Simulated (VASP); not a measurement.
A run of VASP 6.6.1:

Contents of INCAR:

```
SYSTEM = AlH9C3
ALGO     = Normal         ! electronic algorithm
EDIFF    = 1E-6           ! SCF threshold, eV
ENCUT    = 520            ! plane-wave cutoff, eV
GGA      = PE             ! functional
GGA_COMPAT= .FALSE.      
ISIF     = 2              ! what is computed and relaxed
ISMEAR   = 0              ! smearing method
IVDW     = 12             ! dispersion correction
LASPH    = .TRUE.         ! aspherical terms in the spheres
LCHARG   = .TRUE.         ! write CHGCAR
LELF     = .TRUE.         ! ELF
LREAL    = .FALSE.        ! projectors in reciprocal space
LVHAR    = .TRUE.       
LWAVE    = .FALSE.        ! write WAVECAR
NBANDS   = 24             ! bands
NELM     = 120            ! most SCF steps
NELMDL   = -8           
PREC     = Accurate       ! precision mode
SIGMA    = 0.005          ! smearing width, eV
```

The input KPOINTS:

```
k-points
0
G
  1 1 1
  0 0 0
```

File POSCAR:

```
AlH9C3
1.0
   15.2819854619      0.0000000000      0.0000000000
    0.0000000000     15.7819854619      0.0000000000
    0.0000000000      0.0000000000     16.2819854619
Al C H
1 3 9
Direct
    0.5030010136      0.5042446780      0.4995358617
    0.5508926626      0.4198296934      0.5761601841
    0.3985587405      0.5690779751      0.5316563757
    0.5566754042      0.5232114761      0.3913249390
    0.6074677585      0.3853827499      0.5513065389
    0.5715429952      0.4496455474      0.6341931882
    0.5009438894      0.3725909289      0.5930763134
    0.3884644043      0.6260650093      0.4940532332
    0.3394204023      0.5296562027      0.5247671307
    0.4004666147      0.5885443862      0.5965148076
    0.5116584750      0.5038907759      0.3418117441
    0.6180211581      0.4880818097      0.3824533859
    0.5703856016      0.5908449874      0.3807370473
```

Potentials or basis: VASP PAW PBE potentials, release 64 (Al, C, H).

The run is started by

```bash
$ cat potpaw_PBE.64/Al/POTCAR potpaw_PBE.64/C/POTCAR potpaw_PBE.64/H/POTCAR > POTCAR
$ mpirun -np 1 vasp_gam > vasp.out
```

Hardware: 1 thread of Intel(R) Xeon(R) Processor (Emerald Rapids), with other jobs on the host.

Task: Estimate the wall time of this run.

Result: Wall time 11 min on 1 thread of Intel(R) Xeon(R) Processor (Emerald Rapids), with other jobs on the host, peak memory 2.6 GiB. Counts: scf iterations 30, k points 1.
